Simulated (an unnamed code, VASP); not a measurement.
## TiB: VASP beside the unnamed code

The input POSCAR:

```
TiB
1.0
    0.0000000000      2.1010000000      2.1010000000
    2.1010000000      0.0000000000      2.1010000000
    2.1010000000      2.1010000000      0.0000000000
Ti B
1 1
Direct
    0.8324393530      0.7225202157      0.7225202157
    0.0000000000      0.0000000000      0.0000000000
```

INCAR.step1

```
  PREC = Accurate
  ENCUT = 550
  ISMEAR = 0
  SIGMA = 0.15
  LREAL = F
  LASPH = T
  NELM = 120
  NBANDS = 14
  GGA = PE
  ALGO = Normal
  EDIFF = 1E-5
  LWAVE = T
  LCHARG = F
  GGA_COMPAT = F
```

INCAR.step2

```
  PREC = Accurate
  ENCUT = 550
  EDIFF = 1E-6
  ISMEAR = 0
  SIGMA = 0.15
  LREAL = F
  LASPH = T
  NELM = 120
  ALGO = Normal
  ISIF = 2
  LWAVE = F
  LCHARG = F
  METAGGA = R2SCAN
  LMIXTAU = T
  NBANDS = 14
  ISTART = 1
  GGA_COMPAT = F
```

Contents of KPOINTS:

```
regular mesh
0
Gamma
  20 20 20
```

Input for the unnamed code:

```yaml
crystal:
  lattice:
    - [0.0, 2.101, 2.101]
    - [2.101, 0.0, 2.101]
    - [2.101, 2.101, 0.0]
  atoms:
    - { symbol: Ti, position: [0.832439353, 0.7225202157, 0.7225202157] }
    - { symbol: B, position: [0.0, 0.0, 0.0] }
basis:
  ecutwfc: 500
kpoints:
  mp_grid: { grid: [20, 20, 20] }
hamiltonian:
  xc: r2scan
scf:
  occupations: { method: gaussian, width: 0.15 }
output:
  forces: true
  stress: true
  eigenvalues: true
```

Change from the starting cell: all Ti atoms moved -0.200 Å, as atom 1 towards its neighbour atom 2 (B) at 1.820 Å.

Alike in both runs: task single point; functional r2SCAN; k mesh 20 × 20 × 20; occupations gaussian, width 0.15 eV; no spin polarisation.

```csv
,VASP,unnamed code
version,VASP 6.6.1,unnamed code
potentials or method,"VASP PAW PBE potentials, release 64 (Ti_sv, B)","scalar-relativistic, plane waves, PAW"
plane-wave cutoff (eV),550,500
valence electrons in the cell,15,15
```

```tsv
	VASP	unnamed code	unnamed code less VASP
gap on the k mesh at the Fermi level (eV)	none	none	-
rms of the force components (eV/Å)	1.374	1.365	-0.0086
```

VASP's potentials were made for PBE, not for r2SCAN. Atom by atom the forces differ by 0.009 eV/Å (rms over components). A gap of «none» marks a metal or a gap that the smearing closes. With one functional, cell and mesh, what is left measures potentials, basis and numerics.

How long it took:

|  | VASP | unnamed code |
| --- | --- | --- |
| wall time | not given | 39 s |
| run on | 1 core | 1 thread |
| processor | virtual AMD Turin | Arm Neoverse V1 |
| launch command | `mpirun -np 1 vasp_std > vasp.out` | `dft run input.yaml --threads 1 --pin off --max-ram 2560MiB --backend cpu --events-out ev --progress --plain --runs-dir out` |

Each run was timed once on a host shared with other jobs, which can slow it. A time includes anything else that the run computed. The unnamed code was a development build.
